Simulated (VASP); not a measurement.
Write the native input for VASP 6.6.1 that does the following.

```yaml
Task: single point
Functional: PBE
Potentials_or_basis: VASP PAW PBE potentials, release 64 (Mg, Re, P)
Cutoff: 600 eV
k_mesh: 6 × 6 × 6
Occupations: gaussian, width 0.1 eV
Spin: no spin polarisation
Dipole_correction: no
Further_INCAR_settings: ALGO = Normal; EDIFF = 1e-06; NBANDS = 20
```

The structure of MgReP3 lies in POSCAR:

```
MgReP3
1.0
    2.6087901611      1.5061857018      3.5563558755
   -2.6087901611      1.5061857018      3.5563558755
    0.0000000000     -3.0123714036      3.5563558755
Mg Re P
1 1 3
Direct
    0.1055341214      0.1055341214      0.1055341214
    0.4414825911      0.4414825911      0.4414825911
    0.5035522298      0.9167853879      0.5035522298
    0.9167853879      0.5035522298      0.5035522298
    0.5035522298      0.5035522298      0.9167853879
```

The input as run:

INCAR

```
SYSTEM = MgReP3
  PREC = Accurate
  ENCUT = 600
  EDIFF = 1E-6
  ISMEAR = 0
  SIGMA = 0.1
  LREAL = .False.
  LASPH = .True.
  NELM = 120
  ALGO = Normal
  ISIF = 2
  LWAVE = .False.
  LCHARG = .False.
  GGA = PE
  NBANDS = 20
  GGA_COMPAT = .False.
```

KPOINTS

```
Automatic mesh
0
Gamma
  6 6 6
  0 0 0
```

Potentials or basis: VASP PAW PBE potentials, release 64 (Mg, Re, P).

Command:

```bash
$ cat potpaw_PBE.64/Mg/POTCAR potpaw_PBE.64/Re/POTCAR potpaw_PBE.64/P/POTCAR > POTCAR
$ mpirun -np 1 vasp_std > vasp.out
```

Results of the run:

```yaml
Pressure: 11.6 GPa
Largest_force: 0.141 eV/Å
Band_gap_on_the_k_mesh: zero (bands 12 and 13 overlap by 0.08 eV)
```

Caveat: the cell stands under pressure; spin-orbit coupling is left out, which moves the levels of the heavy elements.

Wall time 64 s on 1 thread of Intel(R) Xeon(R) Processor (Emerald Rapids), on a shared host, peak memory 0.28 GiB.
